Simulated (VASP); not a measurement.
Here is a VASP 6.6.1 calculation.

Contents of INCAR:

```
PREC     = Accurate       # precision mode
ENCUT    = 400            # plane-wave cutoff, eV
EDIFF    = 1E-6           # SCF threshold, eV
ISMEAR   = 1              # smearing method
SIGMA    = 0.1            # smearing width, eV
LREAL    = F              # projectors in reciprocal space
LASPH    = T              # aspherical terms in the spheres
NELM     = 120            # most SCF steps
ALGO     = Normal         # electronic algorithm
ISIF     = 2              # what is computed and relaxed
LWAVE    = F              # write WAVECAR
LCHARG   = F              # write CHGCAR
LDIPOL   = T            
IDIPOL   = 3            
DIPOL    = 0.5 0.5 0.650
GGA      = PE             # functional
IVDW     = 12             # dispersion correction
NBANDS   = 36             # bands
GGA_COMPAT= F            
NELMDL   = -8
```

KPOINTS

```
Automatic mesh
0
Gamma
  14 14 1
```

File POSCAR:

```
W
1.0
    2.7370646249      0.0000000045      0.0000000000
   -0.9123549044      2.5805292653      0.0000000000
    0.0000000000      0.0000000000     28.6099509543
W
4
Direct
    0.5000000000      0.5000000000      0.5323067003
    0.0000000000      0.0000000000      0.6112303427
    0.5000000000      0.5000000000      0.6904636234
    0.0000000000      0.0000000000      0.7670211427
```

Potentials or basis: VASP PAW PBE potentials, release 64 (W_sv).

Command:

```sh
$ cat potpaw_PBE.64/W_sv/POTCAR > POTCAR
$ mpirun -np 1 vasp_std > vasp.out
```

**Question.** Predict the largest force.

**Answer.** 0.715 eV/Å.

**Question.** Estimate the band gap on the k mesh.

**Answer.** Zero (bands 28 and 29 overlap by 1.93 eV).

**Question.** What does it give for the dispersion energy per atom?

**Answer.** -0.495 eV.

Forces in eV/Å, atoms in the order of the input:
```
W    0.000  0.000  0.715
W    0.000  0.000 -0.507
W    0.000  0.000 -0.058
W    0.000  0.000 -0.150
```

Caveat: spin-orbit coupling is left out, which moves the levels of the heavy elements.

Run time: the PBE+D3(BJ) single point behind this (4 atoms in its input) took 6.1 min of wall time on one MPI rank of Intel Xeon (Emerald Rapids). The host was shared, so the time is rough.
